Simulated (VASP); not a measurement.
# HC4 in VASP: single point with PBE

Aim: the single point of HC4 with PBE.

All numbers are computed with VASP 6.6.1; they aren't measurements. Logs are shortened: lines on timing, memory, paths and dates and some standing lists are left out, and cuts for length are marked.

**1. The cell of the first run**

The cell holds a slab with vacuum, 20 atoms: a = 5.051 Å, b = 2.526 Å, c = 22.371 Å, α = 90.00°, β = 90.00°, γ = 90.00°.

**2. Single point, PBE**

File INCAR:

```
SYSTEM = HC4
PREC = Accurate
ENCUT = 520
EDIFF = 1E-6
ISMEAR = 0
SIGMA = 0.03
LREAL = .False.
LASPH = .True.
NELM = 120
ALGO = Normal
ISIF = 2
LWAVE = .False.
LCHARG = .False.
LDIPOL = .True.
IDIPOL = 3
DIPOL = 0.5 0.5 0.500
GGA = PE
NBANDS = 50
GGA_COMPAT = .False.
NELMDL = -8
```

File KPOINTS:

```
Automatic mesh
0
Gamma
  6 10 1
  0 0 0
```

File POSCAR:

```
HC4
1.0
    5.0510419999      0.0000000000      0.0000000000
    0.0000000000      2.5255209498      0.0000000000
    0.0000000000      0.0000000000     22.3707455656
C H
16 4
Direct
   -0.0886434990      0.0000000000      0.3638973914
    0.5902782462      1.0000000000      0.3631447828
    0.5176158761      0.5000000000      0.3992155305
   -0.0183598355      0.5000000000      0.4002770009
    0.2525518794      0.5000000000      0.4359047470
    0.7458258058      0.5000000000      0.4442868602
    0.7462696180      1.0000000000      0.4824794168
    0.2527290514      1.0000000000      0.4774354954
    0.4972709491      0.0000000000      0.5225645045
    0.0037303838      0.0000000000      0.5175205829
    0.0041741953      0.5000000000      0.5557131397
    0.4974481215      0.5000000000      0.5640952529
    0.7683598355      0.5000000000      0.5997229987
    0.2323841250      0.5000000000      0.6007844697
    0.1597217546      0.0000000000      0.6368552177
    0.8386434975      0.0000000000      0.6361026085
    0.2425955351      0.0000000000      0.6823396416
    0.7516233663      0.0000000000      0.6811940722
   -0.0016233711      0.0000000000      0.3188059275
    0.5074044652      1.0000000000      0.3176603591
```

Potentials or basis: VASP PAW PBE potentials, release 64 (C, H).

On the command line:

```bash
cat potpaw_PBE.64/C/POTCAR potpaw_PBE.64/H/POTCAR > POTCAR
mpirun -np 1 vasp_std > vasp.out
```

OUTCAR:

```text
SYSTEM = HC4
   PREC = Accurate
   ENCUT = 520
   EDIFF = 1E-6
   ISMEAR = 0
   LREAL = .False.
   LASPH = .True.
   NELM = 120
   ISIF = 2
   GGA = PE
   NELMDL = -8

 ion  position               nearest neighbor table
   1  0.911  0.000  0.364-  19 1.10   4 1.54   4 1.54   2 1.62
   2  0.590  0.000  0.363-  20 1.10   3 1.54   3 1.54   1 1.62
   3  0.518  0.500  0.399-   6 1.53   2 1.54   2 1.54   5 1.57
   4  0.982  0.500  0.400-   1 1.54   1 1.54   6 1.55   5 1.58
   5  0.253  0.500  0.436-   8 1.57   8 1.57   3 1.57   4 1.58
   6  0.746  0.500  0.444-   7 1.52   7 1.52   3 1.53   4 1.55
[... 8 lines left out ...]
  15  0.160  0.000  0.637-  17 1.10  14 1.54  14 1.54  16 1.62
  16  0.839  0.000  0.636-  18 1.10  13 1.54  13 1.54  15 1.62
  17  0.243  0.000  0.682-  15 1.10
  18  0.752  0.000  0.681-  16 1.10
  19  0.998  0.000  0.319-   1 1.10
  20  0.507  0.000  0.318-   2 1.10

  LATTYP: Found a simple orthorhombic cell.
 ALAT       =     2.5255209498
 B/A-ratio  =     2.0000000397
 C/A-ratio  =     8.8578736864

  Lattice vectors:

 A1 = (   0.0000000000,  -2.5255209498,   0.0000000000)
 A2 = (   5.0510419999,   0.0000000000,   0.0000000000)
 A3 = (   0.0000000000,   0.0000000000,  22.3707455656)

Analysis of symmetry for initial positions (statically):
=====================================================================
 Subroutine PRICEL returns:
 Original cell was already a primitive cell.

 Routine SETGRP: Setting up the symmetry group for a
 simple orthorhombic supercell.

 Subroutine GETGRP returns: Found  4 space group operations
 (whereof  2 operations were pure point group operations)
 out of a pool of  8 trial point group operations.

The static configuration has the point symmetry C_1h.
 The point group associated with its full space group is C_2h.

Analysis of symmetry for dynamics (positions and initial velocities):
=====================================================================
 Subroutine PRICEL returns:
 Original cell was already a primitive cell.

 Routine SETGRP: Setting up the symmetry group for a
 simple orthorhombic supercell.

 Subroutine GETGRP returns: Found  4 space group operations
 (whereof  2 operations were pure point group operations)
 out of a pool of  8 trial point group operations.

The dynamic configuration has the point symmetry C_1h.
 The point group associated with its full space group is C_2h.

 Subroutine INISYM returns: Found  4 space group operations
 (whereof  2 operations are pure point group operations),
 and found     1 'primitive' translations

----------------------------------------------------------------------------------------

                                     Primitive cell

  volume of cell :     285.3727

  direct lattice vectors                    reciprocal lattice vectors
     5.051042000  0.000000000  0.000000000     0.197978952  0.000000000  0.000000000
     0.000000000  2.525520950  0.000000000     0.000000000  0.395957911  0.000000000
     0.000000000  0.000000000 22.370745566     0.000000000  0.000000000  0.044701237

  length of vectors
     5.051042000  2.525520950 22.370745566     0.197978952  0.395957911  0.044701237

  position of ions in fractional coordinates (direct lattice)
     0.911356501  0.000000000  0.363897391
     0.590278246  0.000000000  0.363144783
     0.517615876  0.500000000  0.399215531
     0.981640164  0.500000000  0.400277001
     0.252551879  0.500000000  0.435904747
     0.745825806  0.500000000  0.444286860
[... 12 lines left out ...]
     0.998376629  0.000000000  0.318805928
     0.507404465  0.000000000  0.317660359

  ion indices of the primitive-cell ions
   primitive index   ion index
                 1           1
                 2           2
                 3           3
                 4           4
                 5           5
                 6           6
[... 12 lines left out ...]
                19          19
                20          20

----------------------------------------------------------------------------------------

 KPOINTS: Automatic mesh

Automatic generation of k-mesh.
 Grid dimensions read from file:
 generate k-points for:    6   10    1

 Generating k-lattice:

  Cartesian coordinates                     Fractional coordinates (reciprocal lattice)
     0.032996492  0.000000000  0.000000000     0.166666667  0.000000000  0.000000000
     0.000000000  0.039595791  0.000000000     0.000000000  0.100000000  0.000000000
     0.000000000  0.000000000  0.044701237     0.000000000  0.000000000  1.000000000

  Length of vectors
     0.032996492  0.039595791  0.044701237

  Shift w.r.t. Gamma in fractional coordinates (k-lattice)
     0.000000000  0.000000000  0.000000000

 Subroutine IBZKPT returns following result:
 ===========================================

 Found     24 irreducible k-points:

 Following reciprocal coordinates:
            Coordinates               Weight
  0.000000  0.000000  0.000000      1.000000
  0.166667  0.000000  0.000000      2.000000
  0.333333  0.000000  0.000000      2.000000
  0.500000  0.000000  0.000000      1.000000
  0.000000  0.100000  0.000000      2.000000
  0.166667  0.100000  0.000000      4.000000
[... 16 lines left out ...]
  0.333333  0.500000  0.000000      2.000000
  0.500000  0.500000  0.000000      1.000000
   k-points           NKPTS =     24   k-points in BZ     NKDIM =     24   number of bands    NBANDS=     50
   number of dos      NEDOS =    301   number of ions     NIONS =     20
   total plane-waves  NPLWV = 134400
   dimension x,y,z NGX =    40 NGY =   20 NGZ =  168
   dimension x,y,z NGXF=    80 NGYF=   40 NGZF=  336
   ions per type =              16   4
   NGX,Y,Z   is equivalent  to a cutoff of  13.17, 13.17, 12.48 a.u.
   NGXF,Y,Z  is equivalent  to a cutoff of  26.33, 26.33, 24.97 a.u.
 SYSTEM =  HC4
   PREC   = accura    normal or accurate (medium, high low for compatibility)
   ISTART =      0    job   : 0-new  1-cont  2-samecut
   ICHARG =      2    charge: 1-file 2-atom 10-const
   ISPIN  =      1    spin polarized calculation?
   LNONCOLLINEAR =      F non collinear calculations
   LSORBIT =      F    spin-orbit coupling
   LASPH  =      T    aspherical Exc in radial PAW
   ENCUT  =  520.0 eV  38.22 Ry    6.18 a.u.   9.39  4.70 41.59*2*pi/ulx,y,z
   NELM   =    120;   NELMIN=  2; NELMDL= -8     # of ELM steps
   EDIFF  = 0.1E-05   stopping-criterion for ELM
   LREAL  =      F    real-space projection
   EDIFFG = 0.1E-04   stopping-criterion for IOM
   NSW    =      0    number of steps for IOM
   IBRION =     -1    ionic relax: 0-MD 1-quasi-New 2-CG
   NFREE  =      0    steps in history (QN), initial steepest desc. (CG)
   ISIF   =      2    stress and relaxation
   ISYM   =      2    0-nonsym 1-usesym 2-fastsym
   POTIM  = 0.5000    time-step for ionic-motion
   TEBEG  =    0.0;   TEEND  =   0.0 temperature during run
   PSTRESS=    0.0 pullay stress
   NELECT =      68.0000    total number of electrons
   NUPDOWN=      -1.0000    fix difference up-down
   EMIN   =  10.00;   EMAX   =-10.00  energy-range for DOS
   EFERMI =   0.00;   METHOD = LEGACY
   ISMEAR =     0;   SIGMA  =   0.03  broadening in eV -4-tet -1-fermi 0-gaus
   EFERMI_NEDOS =   21; number of points for ismear=-14 and -15
   IALGO  =     38    algorithm
   IMIX   =      4    mixing-type and parameters
     AMIX     =   0.40;   BMIX     =  1.00
     AMIX_MAG =   1.60;   BMIX_MAG =  1.00
  volume/ion in A,a.u.               =      14.27        96.29
  Fermi-wavevector in a.u.,A,eV,Ry     =   1.014940  1.917958 14.015402  1.030103
  Thomas-Fermi vector in A             =   2.148197
   LORBIT       =      0    0 simple, 1 ext, 2 COOP (PROOUT), +10 PAW based schemes
   GGA     = PE    functional components
   LHFCALC =     F    Hartree Fock is set to
   AEXX    =    0.0000 exact exchange contribution
   IVDW    =     0    specifies the selected vdW correction
   LEPSILON=     F    determine dielectric tensor
   LRPA    =     F    only Hartree local field effects (RPA)
 non-spin polarized calculation
 Gauss-broadening in eV      SIGMA  =   0.03
  energy-cutoff  :      520.00
  volume of cell :      285.37
 maximum number of plane-waves:      7719
 NGX is ok and might be reduce to    40

 dipolmoment           0.000000      0.000000     -0.000000 electrons x Angstroem

 number of electron      68.0000005 magnetization

 dipolmoment           0.000000      0.000000      0.000000 electrons x Angstroem

 Free energy of the ion-electron system (eV)
  ---------------------------------------------------
  ext. energy  EPLUGINS =         0.00000000
  ---------------------------------------------------
  free energy    TOTEN  =      -158.98040942 eV

  energy without entropy =     -158.98040942  energy(sigma->0) =     -158.98040942

 E-fermi :   0.1560     XC(G=0):  -5.4425

 val. band max:        0.0094863091   @ k =   0.5000   0.0000   0.0000
 cond. band min:       3.5144396382   @ k =   0.0000   0.0000   0.0000
 fundamental gap:      3.5049533291
 Fermi energy:         0.1560332255

 k-point     1 :       0.0000    0.0000    0.0000
  band No.  band energies     occupation
      1     -20.1071      2.00000
      2     -19.0192      2.00000
      3     -17.0669      2.00000
      4     -15.5430      2.00000
      5     -15.4518      2.00000
      6     -14.5276      2.00000
[... 38 lines left out ...]
     45       6.9016      0.00000
     46       7.3097      0.00000

 k-point     2 :       0.1667    0.0000    0.0000
  band No.  band energies     occupation
      1     -19.9940      2.00000
      2     -18.9418      2.00000
      3     -17.1287      2.00000
      4     -16.6115      2.00000
      5     -15.3935      2.00000
      6     -14.1934      2.00000
[... 1070 lines left out ...]
 k-point    24 :       0.5000    0.5000    0.0000
  band No.  band energies     occupation
      1     -15.1011      2.00000
      2     -14.8716      2.00000
      3     -14.7653      2.00000
      4     -14.3170      2.00000
      5     -13.8341      2.00000
      6     -13.5085      2.00000
[... 38 lines left out ...]
     45       8.7879      0.00000
     46       8.9103      0.00000
 [bands above 46 left out]

------------------------ aborting loop because EDIFF is reached ----------------------------------------

 vacuum level on the upper side and lower side of the slab       (xc-potential included)        -0.153        -0.153

  FORCE on cell =-STRESS in cart. coord.  units (eV):
  Direction    XX          YY          ZZ          XY          YZ          ZX
  --------------------------------------------------------------------------------------
  -------------------------------------------------------------------------------------
  Total       -7.6746371      1.9383820      0.3125739      0.0000000      0.0000000     -0.0043171
  in kB      -43.0879682     10.8827219      1.7548940      0.0000000      0.0000000     -0.0242375
  external PRESSURE =     -10.1501174 kB  Pullay stress =       0.0000000 kB

 VOLUME and BASIS-vectors are now :
 -----------------------------------------------------------------------------
  energy-cutoff  :      520.00
  volume of cell :      285.37
      direct lattice vectors                 reciprocal lattice vectors
     5.051042000  0.000000000  0.000000000     0.197978952  0.000000000  0.000000000
     0.000000000  2.525520950  0.000000000     0.000000000  0.395957911  0.000000000
     0.000000000  0.000000000 22.370745566     0.000000000  0.000000000  0.044701237

 POSITION                                       TOTAL-FORCE (eV/Angst)
 -----------------------------------------------------------------------------------
      4.60330      0.00000      8.14066        -0.003699      0.000000     -0.011733
      2.98152      0.00000      8.12382         0.003750      0.000000     -0.011604
      2.61450      1.26276      8.93075        -0.027684      0.000000     -0.004173
      4.95831      1.26276      8.95449         0.026478      0.000000      0.001291
      1.27565      1.26276      9.75151        -0.000683      0.000000     -0.011093
      3.76720      1.26276      9.93903         0.001190      0.000000      0.009189
[... 12 lines left out ...]
      5.04284      0.00000      7.13193         0.009436      0.000000     -0.020465
      2.56292      0.00000      7.10630        -0.008437      0.000000     -0.019846
 -----------------------------------------------------------------------------------
    total drift:                               -0.000059     -0.000000      0.000007

  FREE ENERGIE OF THE ION-ELECTRON SYSTEM (eV)
  ---------------------------------------------------
  free  energy   TOTEN  =      -158.9804094156 eV

  energy  without entropy=     -158.9804094156  energy(sigma->0) =     -158.98040942

 vacuum level on the upper side and lower side of the slab         4.189         4.189
```

Run time: 17 min. Hardware: 1 thread of Oxide Virtual Turin-like, shared host; peak memory 0.45 GiB.

What came out:

| Property | Result |
| --- | --- |
| Free energy | -158.9804 eV |
| Largest force | 0.028 eV/Å |
| Band gap on the k mesh | 3.50 eV (least direct gap 3.55 eV) |

Forces in eV/Å, atoms in the order of the input:
```
C   -0.004  0.000 -0.012
C    0.004  0.000 -0.012
C   -0.028  0.000 -0.004
C    0.026  0.000  0.001
C   -0.001  0.000 -0.011
C    0.001  0.000  0.009
C   -0.006  0.000  0.001
C    0.008  0.000  0.000
C   -0.008  0.000  0.000
C    0.006  0.000 -0.001
C   -0.001  0.000 -0.009
C    0.001  0.000  0.011
C   -0.026  0.000 -0.001
C    0.028  0.000  0.004
C   -0.004  0.000  0.012
C    0.004  0.000  0.012
H    0.008  0.000  0.020
H   -0.009  0.000  0.020
H    0.009  0.000 -0.020
H   -0.008  0.000 -0.020
```
